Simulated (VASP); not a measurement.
Write the native input for VASP 6.6.1 that does the following.

* Task: relaxation of the atoms
* Functional: LDA
* Potentials or basis: VASP PAW LDA potentials, release 64 (Al, N)
* Cutoff: 520 eV
* k mesh: 8 × 8 × 6
* Occupations: gaussian, width 0.01 eV
* Spin: no spin polarisation
* Dipole correction: no
* Further INCAR settings: ALGO = Normal; EDIFF = 1e-07; IBRION = 2; EDIFFG = -0.002; NSW = 50

The structure of AlN lies in POSCAR:

```
AlN
1.0
    3.0887730631      0.0000000000      0.0000000000
   -1.5443865316      2.6749559392      0.0000000000
    0.0000000000      0.0000000000      4.9185359282
Al N
2 2
Direct
    0.3333333333      0.6666666667     -0.0009923830
    0.6666666667      0.3333333333      0.4990076170
    0.3333333333      0.6666666667      0.3809923830
    0.6666666667      0.3333333333      0.8809923830
```

This cell differs from its parent crystal: z stretched by -0.5 %, x and y held.

These files were run (other wordings do the same):

INCAR

```
SYSTEM = AlN
PREC = Accurate
ENCUT = 520
EDIFF = 1E-7
ISMEAR = 0
SIGMA = 0.01
LREAL = .FALSE.
LASPH = .TRUE.
NELM = 80
ALGO = Normal
ISIF = 2
LWAVE = .FALSE.
LCHARG = .FALSE.
IBRION = 2
NSW = 50
EDIFFG = -0.002
```

KPOINTS

```
Automatic mesh
0
G
  8 8 6
  0 0 0
```

Potentials or basis: VASP PAW LDA potentials, release 64 (Al, N).

Launch:

```sh
$ cat potpaw_LDA.64/Al/POTCAR potpaw_LDA.64/N/POTCAR > POTCAR
$ mpirun -np 1 vasp_std > vasp.out
```

It gave:

The energy gained by relaxing is 0.1 meV/atom. The ionic steps are 3. The pressure after relaxing is 1.6 GPa and the band gap on the k mesh is 4.44 eV.

Caveat: the cell differs from its parent crystal (z stretched by -0.5 %, x and y held).

It took 23 s on 1 thread of Intel Xeon 8481C (shared host), peak memory 0.15 GiB.
